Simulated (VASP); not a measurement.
# GaP in VASP: a series of runs

GaP is run at these levels: PBE; tasks: single point.

Everything below comes from runs of VASP 6.6.1. Logs are shortened: lines on timing, memory, paths and dates and some standing lists are left out, and cuts for length are marked.

**1. The cell of the first run**

Symmetry: F-43m, No. 216, cubic system. Conventional cell: a = 5.643 Å, b = 5.643 Å, c = 5.643 Å, α = 90.00°, β = 90.00°, γ = 90.00°. Ga (site symmetry -43m) has 4 P at 2.44 Å within 3.2 Å. Within 3.2 Å of P (site symmetry -43m) lie 4 Ga at 2.44 Å.

**2. Single point, PBE (strained)**

Contents of INCAR:

```
SYSTEM = GaP
ALGO = Normal ; EDIFF = 1E-6
ENCUT = 500 ; GGA = PE
GGA_COMPAT = .FALSE. ; ISIF = 2
ISMEAR = 0 ; LASPH = .TRUE.
LCHARG = .TRUE. ; LELF = .TRUE.
LREAL = .FALSE. ; LVHAR = .TRUE.
LWAVE = .FALSE. ; NBANDS = 16
NELM = 120 ; PREC = Accurate
SIGMA = 0.02
```

Contents of KPOINTS:

```
k-points
0
G
  8 8 8
  0 0 0
```

Contents of POSCAR:

```
GaP
1.0
    0.0000000000      2.8215330825      2.8215330825
    2.8215330825      0.0000000000      2.8215330825
    2.8215330825      2.8215330825      0.0000000000
Ga P
1 1
Direct
    0.0000000000      0.0000000000      0.0000000000
    0.7500000000      0.7500000000      0.7500000000
```

Potentials or basis: VASP PAW PBE potentials, release 64 (Ga_d, P).

Command:

```
> cat potpaw_PBE.64/Ga_d/POTCAR potpaw_PBE.64/P/POTCAR > POTCAR
> mpirun -np 1 vasp_std > vasp.out
```

OUTCAR:

```text
SYSTEM = GaP
   EDIFF = 1E-6
   ENCUT = 500
   GGA = PE
   ISIF = 2
   ISMEAR = 0
   LASPH = .TRUE.
   LREAL = .FALSE.
   NELM = 120
   PREC = Accurate

 ion  position               nearest neighbor table
   1  0.000  0.000  0.000-   2 2.44   2 2.44   2 2.44   2 2.44
   2  0.750  0.750  0.750-   1 2.44   1 2.44   1 2.44   1 2.44

  LATTYP: Found a face centered cubic cell.
 ALAT       =     5.6430661650

  Lattice vectors:

 A1 = (   0.0000000000,   2.8215330825,   2.8215330825)
 A2 = (   2.8215330825,   0.0000000000,   2.8215330825)
 A3 = (   2.8215330825,   2.8215330825,   0.0000000000)

Analysis of symmetry for initial positions (statically):
=====================================================================
 Subroutine PRICEL returns:
 Original cell was already a primitive cell.

 Routine SETGRP: Setting up the symmetry group for a
 face centered cubic supercell.

 Subroutine GETGRP returns: Found 24 space group operations
 (whereof 24 operations were pure point group operations)
 out of a pool of 48 trial point group operations.

The static configuration has the point symmetry T_d .

Analysis of symmetry for dynamics (positions and initial velocities):
=====================================================================
 Subroutine PRICEL returns:
 Original cell was already a primitive cell.

 Routine SETGRP: Setting up the symmetry group for a
 face centered cubic supercell.

 Subroutine GETGRP returns: Found 24 space group operations
 (whereof 24 operations were pure point group operations)
 out of a pool of 48 trial point group operations.

The dynamic configuration has the point symmetry T_d .

 Subroutine INISYM returns: Found 24 space group operations
 (whereof 24 operations are pure point group operations),
 and found     1 'primitive' translations

----------------------------------------------------------------------------------------

                                     Primitive cell

  volume of cell :      44.9247

  direct lattice vectors                    reciprocal lattice vectors
     0.000000000  2.821533082  2.821533082    -0.177208626  0.177208626  0.177208626
     2.821533082  0.000000000  2.821533082     0.177208626 -0.177208626  0.177208626
     2.821533082  2.821533082  0.000000000     0.177208626  0.177208626 -0.177208626

  length of vectors
     3.990250352  3.990250352  3.990250352     0.306934343  0.306934343  0.306934343

  position of ions in fractional coordinates (direct lattice)
     0.000000000  0.000000000  0.000000000
     0.750000000  0.750000000  0.750000000

  ion indices of the primitive-cell ions
   primitive index   ion index
                 1           1
                 2           2

----------------------------------------------------------------------------------------

 KPOINTS: k-points

Automatic generation of k-mesh.
 Grid dimensions read from file:
 generate k-points for:    8    8    8

 Generating k-lattice:

  Cartesian coordinates                     Fractional coordinates (reciprocal lattice)
    -0.022151078  0.022151078  0.022151078     0.125000000  0.000000000  0.000000000
     0.022151078 -0.022151078  0.022151078     0.000000000  0.125000000  0.000000000
     0.022151078  0.022151078 -0.022151078     0.000000000  0.000000000  0.125000000

  Length of vectors
     0.038366793  0.038366793  0.038366793

  Shift w.r.t. Gamma in fractional coordinates (k-lattice)
     0.000000000  0.000000000  0.000000000

 Subroutine IBZKPT returns following result:
 ===========================================

 Found     29 irreducible k-points:

 Following reciprocal coordinates:
            Coordinates               Weight
  0.000000  0.000000  0.000000      1.000000
  0.125000  0.000000  0.000000      8.000000
  0.250000  0.000000  0.000000      8.000000
  0.375000  0.000000  0.000000      8.000000
  0.500000  0.000000  0.000000      4.000000
  0.125000  0.125000  0.000000      6.000000
[... 16 lines left out ...]
  0.500000  0.250000  0.125000     48.000000
 -0.375000  0.250000  0.125000     24.000000
 [... further k-points ...]
   k-points           NKPTS =     29   k-points in BZ     NKDIM =     29   number of bands    NBANDS=     16
   number of dos      NEDOS =    301   number of ions     NIONS =      2
   total plane-waves  NPLWV =  27000
   dimension x,y,z NGX =    30 NGY =   30 NGZ =   30
   dimension x,y,z NGXF=    60 NGYF=   60 NGZF=   60
   ions per type =               1   1
   NGX,Y,Z   is equivalent  to a cutoff of  12.50, 12.50, 12.50 a.u.
   NGXF,Y,Z  is equivalent  to a cutoff of  25.00, 25.00, 25.00 a.u.
 SYSTEM =  GaP
   PREC   = accura    normal or accurate (medium, high low for compatibility)
   ISTART =      0    job   : 0-new  1-cont  2-samecut
   ICHARG =      2    charge: 1-file 2-atom 10-const
   ISPIN  =      1    spin polarized calculation?
   LNONCOLLINEAR =      F non collinear calculations
   LSORBIT =      F    spin-orbit coupling
[... 23 lines left out ...]
     AMIX_MAG =   1.60;   BMIX_MAG =  1.00
  volume/ion in A,a.u.               =      22.46       151.58
  Fermi-wavevector in a.u.,A,eV,Ry     =   1.206898  2.280706 19.818280  1.456602
  Thomas-Fermi vector in A             =   2.342552
   LORBIT       =      0    0 simple, 1 ext, 2 COOP (PROOUT), +10 PAW based schemes
   GGA     = PE    functional components
   LHFCALC =     F    Hartree Fock is set to
   AEXX    =    0.0000 exact exchange contribution
   IVDW    =     0    specifies the selected vdW correction
   LEPSILON=     F    determine dielectric tensor
   LRPA    =     F    only Hartree local field effects (RPA)
 non-spin polarized calculation
 Gauss-broadening in eV      SIGMA  =   0.02
  energy-cutoff  :      500.00
  volume of cell :       44.92
 maximum number of plane-waves:      1158
 NGX is ok and might be reduce to    30
   NGX = 15   NGY = 15   NGZ = 15

 number of electron      18.0000000 magnetization

 Free energy of the ion-electron system (eV)
  ---------------------------------------------------
  ext. energy  EPLUGINS =         0.00000000
  ---------------------------------------------------
  free energy    TOTEN  =        -9.07466214 eV

  energy without entropy =       -9.07466214  energy(sigma->0) =       -9.07466214

 E-fermi :   3.7415     XC(G=0):  -9.3663

 val. band max:        3.6475859290   @ k =   0.0000   0.0000   0.0000
 cond. band min:       4.6333606239   @ k =   0.0000   0.0000   0.0000
 fundamental gap:      0.9857746949
 Fermi energy:         3.7414903724

 k-point     1 :       0.0000    0.0000    0.0000
  band No.  band energies     occupation
      1     -10.7655      2.00000
      2     -10.7655      2.00000
      3     -10.7655      2.00000
      4     -10.6938      2.00000
      5     -10.6938      2.00000
      6      -8.1096      2.00000
[... 8 lines left out ...]
     15      13.2839      0.00000
     16      13.2839      0.00000

 k-point     2 :       0.1250    0.0000    0.0000
  band No.  band energies     occupation
      1     -10.7737      2.00000
      2     -10.7622      2.00000
      3     -10.7622      2.00000
      4     -10.6938      2.00000
      5     -10.6938      2.00000
      6      -7.9337      2.00000
[... 8 lines left out ...]
     15      12.7173      0.00000
     16      12.8640      0.00000

 k-point     3 :       0.2500    0.0000    0.0000
  band No.  band energies     occupation
      1     -10.7927      2.00000
      2     -10.7551      2.00000
      3     -10.7551      2.00000
      4     -10.6928      2.00000
      5     -10.6928      2.00000
      6      -7.4369      2.00000
[... 8 lines left out ...]
     15      12.5305      0.00000
     16      13.2873      0.00000

 k-point     4 :       0.3750    0.0000    0.0000
  band No.  band energies     occupation
      1     -10.8107      2.00000
      2     -10.7496      2.00000
      3     -10.7496      2.00000
      4     -10.6903      2.00000
      5     -10.6903      2.00000
      6      -6.7597      2.00000
[... 8 lines left out ...]
     15      13.5874      0.00000
     16      13.5874      0.00000
[... 324 lines left out ...]
 k-point    22 :       0.3750    0.2500    0.1250
  band No.  band energies     occupation
      1     -10.8094      2.00000
      2     -10.7466      2.00000
      3     -10.7439      2.00000
      4     -10.7006      2.00000
      5     -10.6874      2.00000
      6      -7.0134      2.00000
[... 8 lines left out ...]
     15      14.3732      0.00000
     16      15.4100      0.00000

 k-point    23 :       0.5000    0.2500    0.1250
  band No.  band energies     occupation
      1     -10.8201      2.00000
      2     -10.7440      2.00000
      3     -10.7375      2.00000
      4     -10.6992      2.00000
      5     -10.6874      2.00000
      6      -6.3802      2.00000
[... 8 lines left out ...]
     15      14.6315      0.00000
     16      15.9931      0.00000

 k-point    24 :      -0.3750    0.2500    0.1250
  band No.  band energies     occupation
      1     -10.8240      2.00000
      2     -10.7435      2.00000
      3     -10.7352      2.00000
      4     -10.6968      2.00000
      5     -10.6886      2.00000
      6      -6.0176      2.00000
[... 8 lines left out ...]
     15      15.2450      0.00000
     16      15.5754      0.00000

 [... further k-points ...]
[... 5 lines left out ...]
  --------------------------------------------------------------------------------------
  -------------------------------------------------------------------------------------
  Total       -1.3553505     -1.3553505     -1.3553505     -0.0000000      0.0000000     -0.0000000
  in kB      -48.3366734    -48.3366734    -48.3366734     -0.0000000      0.0000000     -0.0000000
  external PRESSURE =     -48.3366734 kB  Pullay stress =       0.0000000 kB

 VOLUME and BASIS-vectors are now :
 -----------------------------------------------------------------------------
  energy-cutoff  :      500.00
  volume of cell :       44.92
      direct lattice vectors                 reciprocal lattice vectors
     0.000000000  2.821533082  2.821533082    -0.177208626  0.177208626  0.177208626
     2.821533082  0.000000000  2.821533082     0.177208626 -0.177208626  0.177208626
     2.821533082  2.821533082  0.000000000     0.177208626  0.177208626 -0.177208626

 POSITION                                       TOTAL-FORCE (eV/Angst)
 -----------------------------------------------------------------------------------
      0.00000      0.00000      0.00000         0.000000      0.000000      0.000000
      4.23230      4.23230      4.23230        -0.000000     -0.000000     -0.000000
 -----------------------------------------------------------------------------------
    total drift:                                0.000000      0.000000      0.000000

  FREE ENERGIE OF THE ION-ELECTRON SYSTEM (eV)
  ---------------------------------------------------
  free  energy   TOTEN  =        -9.0746621382 eV

  energy  without entropy=       -9.0746621382  energy(sigma->0) =       -9.07466214
```

Run time: 43 s. Hardware: 1 thread of AMD EPYC 7R13, shared host; peak memory 0.14 GiB.

What came out:

* Free energy: -9.0747 eV
* Pressure: -4.8 GPa
* Band gap on the k mesh: 0.99 eV

Caveat: the cell differs from its parent crystal (strained); the cell stands under tension.

**3. Single point, PBE (strained)**

Contents of INCAR:

```
PREC     = Accurate       # precision mode
ENCUT    = 500            # plane-wave cutoff, eV
EDIFF    = 1E-6           # SCF threshold, eV
ISMEAR   = 0              # smearing method
SIGMA    = 0.02           # smearing width, eV
LREAL    = False          # projectors in reciprocal space
LASPH    = True           # aspherical terms in the spheres
NELM     = 120            # most SCF steps
ALGO     = Normal         # electronic algorithm
ISIF     = 2              # what is computed and relaxed
LWAVE    = False          # write WAVECAR
LCHARG   = True           # write CHGCAR
GGA      = PE             # functional
LELF     = True           # ELF
LVHAR    = True         
NBANDS   = 16             # bands
GGA_COMPAT= False
```

Contents of KPOINTS:

```
regular mesh
0
Gamma
  8 8 8
```

Contents of POSCAR:

```
GaP
1.0
    0.0000000000      2.8540453150      2.8540453150
    2.8540453150      0.0000000000      2.8540453150
    2.8540453150      2.8540453150      0.0000000000
Ga P
1 1
Direct
    0.0000000000      0.0000000000      0.0000000000
    0.7500000000      0.7500000000      0.7500000000
```

Potentials or basis: VASP PAW PBE potentials, release 64 (Ga_d, P).

Command:

```
> cat potpaw_PBE.64/Ga_d/POTCAR potpaw_PBE.64/P/POTCAR > POTCAR
> mpirun -np 1 vasp_std > vasp.out
```

Wall time 45 s (1 thread of AMD EPYC 7R13, shared host); peak memory 0.14 GiB.

The run converged. Its results:

- Free energy: -9.0194 eV
- Pressure: -6.5 GPa
- Band gap on the k mesh: 0.72 eV

Levels at points of the mesh, in eV from the valence-band top:
```tsv
k point	band 7	band 8	band 9	band 10	band 11	band 12
(0.00, 0.00, 0.00)	0.00	0.00	0.00	0.72	3.89	3.89
(0.50, 0.00, 0.00)	-5.92	-0.93	-0.93	1.26	4.72	4.72
(0.50, 0.50, 0.00)	-6.16	-2.24	-2.24	1.89	1.91	9.56
```

Caveat: the cell differs from its parent crystal (strained); the cell stands under tension.

**4. Single point, PBE**

This run uses another cell than the first one, of 23.25 Å³/atom.

Contents of INCAR:

```
PREC = Accurate
ENCUT = 500
EDIFF = 1E-6
ISMEAR = -4
SIGMA = 0.02
LREAL = F
LASPH = T
NELM = 120
ALGO = Normal
ISIF = 2
LWAVE = F
LCHARG = F
GGA = PE
NBANDS = 16
GGA_COMPAT = F
```

KPOINTS is that of step 3.

POSCAR is that of step 3.

Command:

```
> cat potpaw_PBE.64/Ga_d/POTCAR potpaw_PBE.64/P/POTCAR > POTCAR
> mpirun -np 1 vasp_std > vasp.out
```

It took 38 s on 1 thread of AMD EPYC 7R13, shared host; peak memory 0.14 GiB.

The run converged. Its results:

```yaml
Free_energy: -9.0194 eV
Pressure: -6.5 GPa
Band_gap_on_the_k_mesh: 0.72 eV
```

Levels at points of the mesh, in eV from the valence-band top:
```csv
k point,band 7,band 8,band 9,band 10,band 11,band 12
"(0.00, 0.00, 0.00)",0.00,0.00,0.00,0.72,3.89,3.89
"(0.50, 0.00, 0.00)",-5.92,-0.93,-0.93,1.26,4.72,4.72
"(0.50, 0.50, 0.00)",-6.16,-2.24,-2.24,1.89,1.91,9.56
```

Caveat: the cell stands under tension. Expect the measured gap to be larger: semilocal functionals such as PBE lack the derivative discontinuity.

**5. Single point, PBE (atoms moved at random and the cell strained at random)**

Contents of INCAR:

```
SYSTEM = GaP
PREC = Accurate ; ENCUT = 500
EDIFF = 1E-6 ; ISMEAR = 0
SIGMA = 0.02 ; LREAL = .False.
LASPH = .True. ; NELM = 120
ALGO = Normal ; ISIF = 2
LWAVE = .False. ; LCHARG = .False.
GGA = PE ; NBANDS = 16
GGA_COMPAT = .False.
```

Contents of KPOINTS:

```
Automatic mesh
0
Gamma
  8 8 8
  0 0 0
```

Contents of POSCAR:

```
GaP
1.0
    0.0049054500      2.8888467575      2.9210319600
    2.8008211825      0.0272797525      2.8986576575
    2.8003306375      2.8659819100      0.0277702975
Ga P
1 1
Direct
    0.0061939272      0.0119145033     -0.0174369324
    0.7438060728      0.7380854967      0.7674369324
```

Command:

```
> cat potpaw_PBE.64/Ga_d/POTCAR potpaw_PBE.64/P/POTCAR > POTCAR
> mpirun -np 1 vasp_std > vasp.out
```

Run time: 4 min. Hardware: 1 thread of AMD EPYC 7R13, shared host; peak memory 0.28 GiB.

Results (log left out):

| Quantity | Value |
| --- | --- |
| Free energy | -8.9609 eV |
| Pressure | -6.1 GPa |
| Largest force | 0.848 eV/Å |
| Band gap on the k mesh | 0.36 eV |

Forces in eV/Å, atoms in the order of the input:
```
Ga   0.040  0.434 -0.728
P   -0.040 -0.434  0.728
```

Stress tensor (GPa, compression positive):
```
-4.74 -1.23  0.64
-1.23 -6.28 -0.98
 0.64 -0.98 -7.22
```

Levels at points of the mesh, in eV from the valence-band top:
| k point | band 5 | band 6 | band 7 | band 8 | band 9 | band 10 | band 11 | band 12 | band 13 | band 14 |
| --- | --- | --- | --- | --- | --- | --- | --- | --- | --- | --- |
| (0.00, 0.00, 0.00) | -14.71 | -11.92 | -0.64 | -0.49 | 0.00 | 0.36 | 3.39 | 3.49 | 3.78 | 7.85 |
| (0.50, 0.00, 0.00) | -14.70 | -10.25 | -6.43 | -1.56 | -0.92 | 1.03 | 4.04 | 4.83 | 7.61 | 9.50 |
| (0.00, 0.50, 0.00) | -14.70 | -10.13 | -6.60 | -1.61 | -0.97 | 0.99 | 4.27 | 4.63 | 7.66 | 9.53 |
| (0.50, 0.50, 0.00) | -14.70 | -9.62 | -6.58 | -2.65 | -2.38 | 1.38 | 1.89 | 8.99 | 9.29 | 9.58 |
| (0.00, 0.00, 0.50) | -14.71 | -10.36 | -5.89 | -1.43 | -1.34 | 0.56 | 3.85 | 4.54 | 7.40 | 9.70 |
| (0.50, 0.00, 0.50) | -14.70 | -9.57 | -6.56 | -2.66 | -2.47 | 1.37 | 1.71 | 9.05 | 9.22 | 9.67 |
| (0.00, 0.50, 0.50) | -14.70 | -9.49 | -6.46 | -2.83 | -2.56 | 1.22 | 1.53 | 9.20 | 9.28 | 9.78 |
| (0.50, 0.50, 0.50) | -14.71 | -10.33 | -6.25 | -1.51 | -1.00 | 0.95 | 3.91 | 4.86 | 7.54 | 9.55 |

Caveat: the cell differs from its parent crystal (atoms moved at random and the cell strained at random); the cell stands under tension. A k mesh can miss the band edges.

**6. Single point, PBE**

This run uses another cell than the first one, of 20.36 Å³/atom.

Contents of INCAR:

```
SYSTEM = GaP
ALGO     = Normal         ! electronic algorithm
EDIFF    = 1E-7           ! SCF threshold, eV
ENCUT    = 520            ! plane-wave cutoff, eV
GGA      = PE             ! functional
ISIF     = 2              ! what is computed and relaxed
ISMEAR   = 0              ! smearing method
LASPH    = .True.         ! aspherical terms in the spheres
LCHARG   = .True.         ! write CHGCAR
LELF     = .True.         ! ELF
LREAL    = .False.        ! projectors in reciprocal space
LVHAR    = .True.       
LWAVE    = .False.        ! write WAVECAR
NBANDS   = 16             ! bands
NELM     = 100            ! most SCF steps
PREC     = Accurate       ! precision mode
SIGMA    = 0.01           ! smearing width, eV
```

Contents of KPOINTS:

```
k-points
0
Gamma
  8 8 8
  0 0 0
```

Contents of POSCAR:

```
GaP
1.0
    0.0000000000      2.7305675209      2.7305675209
    2.7305675209      0.0000000000      2.7305675209
    2.7305675209      2.7305675209      0.0000000000
Ga P
1 1
Direct
    0.0000000000      0.0000000000      0.0000000000
    0.7500000000      0.7500000000      0.7500000000
```

Potentials or basis: VASP PAW PBE potentials, release 64 (Ga_d, P).

Command:

```
> cat potpaw_PBE.64/Ga_d/POTCAR potpaw_PBE.64/P/POTCAR > POTCAR
> mpirun -np 1 vasp_std > vasp.out
```

Wall time 30 s (1 thread of Intel Xeon 8259CL, shared host); peak memory 0.17 GiB.

Results (log left out):

```
Free energy            : -9.1194 eV
Pressure               : 2.0 GPa
Band gap on the k mesh : 1.65 eV (least direct gap 1.78 eV)
```

Levels at points of the mesh, in eV from the valence-band top:
```
           k point  band 6  band 7  band 8  band 9  band 10  band 11  band 12  band 13
(0.00, 0.00, 0.00)  -12.45    0.00    0.00    0.00     1.78     3.89     3.89     3.89
(0.50, 0.00, 0.00)  -10.40   -6.60   -1.11   -1.11     1.65     4.72     4.72     8.28
(0.50, 0.50, 0.00)   -9.51   -6.73   -2.66   -2.66     1.67     1.83    10.55    10.55
```

**7. Overview**

| cell | cutoff (eV) | smearing | gap on the mesh (eV) | pressure (GPa) |
| --- | --- | --- | --- | --- |
| a = 3.990 Å, angles 60.0°, 2 atoms, atomic positions A | 500 | gaussian 0.02 eV | 0.99 | -4.8 |
| a = 4.036 Å, angles 60.0°, 2 atoms, atomic positions A | 500 | gaussian 0.02 eV | 0.72 | -6.5 |
| a = 4.036 Å, angles 60.0°, 2 atoms, atomic positions A | 500 | tetrahedron | 0.72 | -6.5 |
| a = 4.108, b = 4.031, c = 4.007 Å, angles 60.3, 59.4, 58.9°, 2 atoms, atomic positions B | 500 | gaussian 0.02 eV | 0.36 | -6.1 |
| a = 3.862 Å, angles 60.0°, 2 atoms, atomic positions A | 520 | gaussian 0.01 eV | 1.65 | 2.0 |

Alike in all rows: task single point; level PBE; potentials or basis VASP PAW PBE potentials, release 64 (Ga_d, P); no spin polarisation; k mesh 8 × 8 × 8.

Caveats: the cell stands under tension (at least some runs).

Total energies depend on the potentials used, so only differences within one code and one set of settings carry meaning.
